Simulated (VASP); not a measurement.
# GdMn (Pm-3m) in VASP: further runs

Runs on GdMn. Level: r2SCAN. Tasks: single point.

All numbers are computed with VASP 6.6.1; they aren't measurements. Logs are shortened: lines on timing, memory, paths and dates and some standing lists are left out, and cuts for length are marked.

### Step 1. The cell of the first run

Symmetry: Pm-3m, No. 221, cubic system. The conventional cell has a = 3.637 Å, b = 3.637 Å, c = 3.637 Å, α = 90.00°, β = 90.00°, γ = 90.00°. Gd (site symmetry m-3m) has 8 Mn at 3.15 Å and 6 Gd at 3.64 Å within 4.1 Å. Mn (site symmetry m-3m) has 8 Gd at 3.15 Å and 6 Mn at 3.64 Å within 4.1 Å.

### Step 2. Single point, r2SCAN, collinear spin, ferrimagnetic start

POSCAR

```
GdMn
1.0
    3.6371248547      0.0000000000      0.0000000000
    0.0000000000      3.6371248547      0.0000000000
    0.0000000000      0.0000000000      3.6371248547
Gd Mn
1 1
Direct
    0.0000000000      0.0000000000      0.0000000000
    0.5000000000      0.5000000000      0.5000000000
```

INCAR.step1

```
SYSTEM = GdMn
PREC = Accurate ; ENCUT = 520
ISMEAR = 0 ; SIGMA = 0.05
LREAL = .False. ; LASPH = .True.
NELM = 150 ; ISPIN = 2
MAGMOM = 7 -3.5 ; LMAXMIX = 6
NBANDS = 26 ; GGA = PE
ALGO = Normal ; EDIFF = 1E-4
LWAVE = .True. ; LCHARG = .False.
```

INCAR.step2

```
SYSTEM = GdMn
PREC = Accurate ; ENCUT = 520
EDIFF = 1E-6 ; ISMEAR = 0
SIGMA = 0.05 ; LREAL = .False.
LASPH = .True. ; NELM = 150
ALGO = Normal ; ISIF = 2
LWAVE = .False. ; LCHARG = .False.
ISPIN = 2 ; MAGMOM = 7 -3.5
LORBIT = 11 ; LMAXMIX = 6
METAGGA = R2SCAN ; LMIXTAU = .True.
NBANDS = 26 ; ISTART = 1
```

KPOINTS

```
Automatic mesh
0
Gamma
  10 10 10
  0 0 0
```

Potentials or basis: VASP PAW PBE potentials, release 64 (Gd, Mn_pv).

On the command line:

```sh
> cat potpaw_PBE.64/Gd/POTCAR potpaw_PBE.64/Mn_pv/POTCAR > POTCAR
> cp INCAR.step1 INCAR
> mpirun -np 1 vasp_std > vasp.out
> cp INCAR.step2 INCAR
> mpirun -np 1 vasp_std > vasp.out
```

OUTCAR:

```text
SYSTEM = GdMn
   PREC = Accurate
   ENCUT = 520
   EDIFF = 1E-6
   ISMEAR = 0
   LREAL = .False.
   LASPH = .True.
   NELM = 150
   ISIF = 2
   ISPIN = 2
   LORBIT = 11
   METAGGA = R2SCAN
   ISTART = 1

 ion  position               nearest neighbor table
   1  0.000  0.000  0.000-   2 3.15   2 3.15   2 3.15   2 3.15   2 3.15   2 3.15   2 3.15   2 3.15

   2  0.500  0.500  0.500-   1 3.15   1 3.15   1 3.15   1 3.15   1 3.15   1 3.15   1 3.15   1 3.15

  LATTYP: Found a simple cubic cell.
 ALAT       =     3.6371248547

  Lattice vectors:

 A1 = (   3.6371248547,   0.0000000000,   0.0000000000)
 A2 = (   0.0000000000,   3.6371248547,   0.0000000000)
 A3 = (   0.0000000000,   0.0000000000,   3.6371248547)

Analysis of symmetry for initial positions (statically):
=====================================================================
 Subroutine PRICEL returns:
 Original cell was already a primitive cell.

 Routine SETGRP: Setting up the symmetry group for a
 simple cubic supercell.

 Subroutine GETGRP returns: Found 48 space group operations
 (whereof 48 operations were pure point group operations)
 out of a pool of 48 trial point group operations.

The static configuration has the point symmetry O_h .

Analysis of symmetry for dynamics (positions and initial velocities):
=====================================================================
 Subroutine PRICEL returns:
 Original cell was already a primitive cell.

 Routine SETGRP: Setting up the symmetry group for a
 simple cubic supercell.

 Subroutine GETGRP returns: Found 48 space group operations
 (whereof 48 operations were pure point group operations)
 out of a pool of 48 trial point group operations.

The dynamic configuration has the point symmetry O_h .

Analysis of structural, dynamic, and magnetic symmetry:
=====================================================================
 Subroutine PRICEL returns:
 Original cell was already a primitive cell.

 Routine SETGRP: Setting up the symmetry group for a
 simple cubic supercell.

 Subroutine GETGRP returns: Found 48 space group operations
 (whereof 48 operations were pure point group operations)
 out of a pool of 48 trial point group operations.

The overall configuration has the point symmetry O_h .

 Subroutine INISYM returns: Found 48 space group operations
 (whereof 48 operations are pure point group operations),
 and found     1 'primitive' translations

----------------------------------------------------------------------------------------

                                     Primitive cell

  volume of cell :      48.1144

  direct lattice vectors                    reciprocal lattice vectors
     3.637124855  0.000000000  0.000000000     0.274942445  0.000000000  0.000000000
     0.000000000  3.637124855  0.000000000     0.000000000  0.274942445  0.000000000
     0.000000000  0.000000000  3.637124855     0.000000000  0.000000000  0.274942445

  length of vectors
     3.637124855  3.637124855  3.637124855     0.274942445  0.274942445  0.274942445

  position of ions in fractional coordinates (direct lattice)
     0.000000000  0.000000000  0.000000000
     0.500000000  0.500000000  0.500000000

  ion indices of the primitive-cell ions
   primitive index   ion index
                 1           1
                 2           2

----------------------------------------------------------------------------------------

 KPOINTS: Automatic mesh

Automatic generation of k-mesh.
 Grid dimensions read from file:
 generate k-points for:   10   10   10

 Generating k-lattice:

  Cartesian coordinates                     Fractional coordinates (reciprocal lattice)
     0.027494244  0.000000000  0.000000000     0.100000000  0.000000000  0.000000000
     0.000000000  0.027494244  0.000000000     0.000000000  0.100000000  0.000000000
     0.000000000  0.000000000  0.027494244     0.000000000  0.000000000  0.100000000

  Length of vectors
     0.027494244  0.027494244  0.027494244

  Shift w.r.t. Gamma in fractional coordinates (k-lattice)
     0.000000000  0.000000000  0.000000000

 Subroutine IBZKPT returns following result:
 ===========================================

 Found     56 irreducible k-points:

 Following reciprocal coordinates:
            Coordinates               Weight
  0.000000  0.000000  0.000000      1.000000
  0.100000  0.000000  0.000000      6.000000
  0.200000  0.000000  0.000000      6.000000
  0.300000  0.000000  0.000000      6.000000
  0.400000  0.000000  0.000000      6.000000
  0.500000  0.000000  0.000000      3.000000
[... 16 lines left out ...]
  0.200000  0.100000  0.100000     24.000000
  0.300000  0.100000  0.100000     24.000000
 [... further k-points ...]
   k-points           NKPTS =     56   k-points in BZ     NKDIM =     56   number of bands    NBANDS=     26
   number of dos      NEDOS =    301   number of ions     NIONS =      2
   total plane-waves  NPLWV =  21952
   dimension x,y,z NGX =    28 NGY =   28 NGZ =   28
   dimension x,y,z NGXF=    56 NGYF=   56 NGZF=   56
   ions per type =               1   1
   NGX,Y,Z   is equivalent  to a cutoff of  12.80, 12.80, 12.80 a.u.
   NGXF,Y,Z  is equivalent  to a cutoff of  25.60, 25.60, 25.60 a.u.
 SYSTEM =  GdMn
   PREC   = accura    normal or accurate (medium, high low for compatibility)
   ISTART =      1    job   : 0-new  1-cont  2-samecut
   ICHARG =      0    charge: 1-file 2-atom 10-const
   ISPIN  =      2    spin polarized calculation?
   LNONCOLLINEAR =      F non collinear calculations
   LSORBIT =      F    spin-orbit coupling
   LASPH  =      T    aspherical Exc in radial PAW
   ENCUT  =  520.0 eV  38.22 Ry    6.18 a.u.   6.76  6.76  6.76*2*pi/ulx,y,z
   NELM   =    150;   NELMIN=  2; NELMDL=  0     # of ELM steps
   EDIFF  = 0.1E-05   stopping-criterion for ELM
   LREAL  =      F    real-space projection
   EDIFFG = 0.1E-04   stopping-criterion for IOM
   NSW    =      0    number of steps for IOM
   IBRION =     -1    ionic relax: 0-MD 1-quasi-New 2-CG
   NFREE  =      0    steps in history (QN), initial steepest desc. (CG)
   ISIF   =      2    stress and relaxation
   ISYM   =      2    0-nonsym 1-usesym 2-fastsym
   POTIM  = 0.5000    time-step for ionic-motion
   TEBEG  =    0.0;   TEEND  =   0.0 temperature during run
   PSTRESS=    0.0 pullay stress
   NELECT =      31.0000    total number of electrons
   NUPDOWN=      -1.0000    fix difference up-down
   EMIN   =  10.00;   EMAX   =-10.00  energy-range for DOS
   EFERMI =   0.00;   METHOD = LEGACY
   ISMEAR =     0;   SIGMA  =   0.05  broadening in eV -4-tet -1-fermi 0-gaus
   EFERMI_NEDOS =   21; number of points for ismear=-14 and -15
   IALGO  =     38    algorithm
   IMIX   =      4    mixing-type and parameters
     AMIX     =   0.40;   BMIX     =  1.00
     AMIX_MAG =   1.60;   BMIX_MAG =  1.00
  volume/ion in A,a.u.               =      24.06       162.35
  Fermi-wavevector in a.u.,A,eV,Ry     =   1.413960  2.671997 27.201903  1.999283
  Thomas-Fermi vector in A             =   2.535552
   LORBIT       =     11    0 simple, 1 ext, 2 COOP (PROOUT), +10 PAW based schemes
   METAGGA = R2SCAN    functional components
   LHFCALC =     F    Hartree Fock is set to
   AEXX    =    0.0000 exact exchange contribution
   IVDW    =     0    specifies the selected vdW correction
   LEPSILON=     F    determine dielectric tensor
   LRPA    =     F    only Hartree local field effects (RPA)
 spin polarized calculation
 Gauss-broadening in eV      SIGMA  =   0.05
  energy-cutoff  :      520.00
  volume of cell :       48.11
 maximum number of plane-waves:      1328
 NGX is ok and might be reduce to    28

 number of electron      30.9999981 magnetization       3.6594405

 Free energy of the ion-electron system (eV)
  ---------------------------------------------------
  ext. energy  EPLUGINS =         0.00000000
  ---------------------------------------------------
  free energy    TOTEN  =       -55.93540659 eV

  energy without entropy =      -55.93390394  energy(sigma->0) =      -55.93465526

 E-fermi :   4.4232     XC(G=0): -11.4218

 val. band max:        4.4129164596   @ k =   0.3000   0.3000   0.2000
 cond. band min:       4.4331281472   @ k =   0.5000   0.3000   0.1000
 fundamental gap:      0.0202116876
 Fermi energy:         4.4232311050

 spin component 1

 k-point     1 :       0.0000    0.0000    0.0000
  band No.  band energies     occupation
      1     -42.8567      1.00000
      2     -42.8567      1.00000
      3     -42.8567      1.00000
      4     -42.5205      1.00000
      5     -19.0625      1.00000
      6     -19.0625      1.00000
[... 18 lines left out ...]
     25       9.5822      0.00000
     26      11.0370      0.00000
[... 644 lines left out ...]
      4     -42.4939      1.00000
      5     -19.3181      1.00000
      6     -19.0773      1.00000
[... 18 lines left out ...]
     25       8.9178      0.00000
     26      10.2742      0.00000

 [... further k-points ...]

 spin component 2

 k-point     1 :       0.0000    0.0000    0.0000
  band No.  band energies     occupation
      1     -48.4314      1.00000
      2     -48.4314      1.00000
      3     -48.4314      1.00000
      4     -38.6012      1.00000
      5     -16.2580      1.00000
      6     -16.2580      1.00000
[... 18 lines left out ...]
     25      10.4175      0.00000
     26      10.8228      0.00000
[... 644 lines left out ...]
      4     -38.5798      1.00000
      5     -16.5470      1.00000
      6     -16.2726      1.00000
[... 18 lines left out ...]
     25       9.7568      0.00000
     26      11.1332      0.00000

 [... further k-points ...]
[... 5 lines left out ...]
  --------------------------------------------------------------------------------------
  -------------------------------------------------------------------------------------
  Total       -0.0097575     -0.0097575     -0.0097575      0.0000000     -0.0000000     -0.0000000
  in kB       -0.3249171     -0.3249171     -0.3249171      0.0000000     -0.0000000     -0.0000000
  external PRESSURE =      -0.3249171 kB  Pullay stress =       0.0000000 kB

 VOLUME and BASIS-vectors are now :
 -----------------------------------------------------------------------------
  energy-cutoff  :      520.00
  volume of cell :       48.11
      direct lattice vectors                 reciprocal lattice vectors
     3.637124855  0.000000000  0.000000000     0.274942445  0.000000000  0.000000000
     0.000000000  3.637124855  0.000000000     0.000000000  0.274942445  0.000000000
     0.000000000  0.000000000  3.637124855     0.000000000  0.000000000  0.274942445

 POSITION                                       TOTAL-FORCE (eV/Angst)
 -----------------------------------------------------------------------------------
      0.00000      0.00000      0.00000         0.000000      0.000000      0.000000
      1.81856      1.81856      1.81856         0.000000      0.000000      0.000000
 -----------------------------------------------------------------------------------
    total drift:                                0.000000      0.000000      0.000000

  FREE ENERGIE OF THE ION-ELECTRON SYSTEM (eV)
  ---------------------------------------------------
  free  energy   TOTEN  =       -55.9354065922 eV

  energy  without entropy=      -55.9339039358  energy(sigma->0) =      -55.93465526

 total charge

# of ion       s       p       d       f       tot
--------------------------------------------------
    1        2.067   5.616   0.603   6.936  15.224
    2        0.403   6.176   4.841   0.000  11.421
--------------------------------------------------
tot          2.471  11.793   5.445   6.936  26.645

 magnetization (x)

# of ion       s       p       d       f       tot
--------------------------------------------------
    1        0.013  -0.117   0.288   6.881   7.065
    2       -0.082   0.002  -3.977   0.000  -4.057
--------------------------------------------------
tot         -0.069  -0.115  -3.689   6.881   3.008
```

Wall time 6.5 min (1 thread of Intel Xeon Platinum 8488C (Sapphire Rapids), shared host); peak memory 0.28 GiB.

What came out:

* Free energy: -55.9354 eV
* Pressure: 0.0 GPa
* Net moment: 3.66 μB per cell
* Site moments: Gd +7.07; Mn -4.06 μB
* Valence electrons inside the program's atomic spheres: Gd 15.22; Mn 11.42

Caveat: the PAW data sets were made with another functional, which shifts forces and pressure a little; spin-orbit coupling is left out, which moves the levels of the heavy elements; semilocal functionals describe open f shells poorly, which spoils levels, moments and volumes. The state reached can hang on the start; a lower one may exist.

(Part 1 of 2 ends here.)
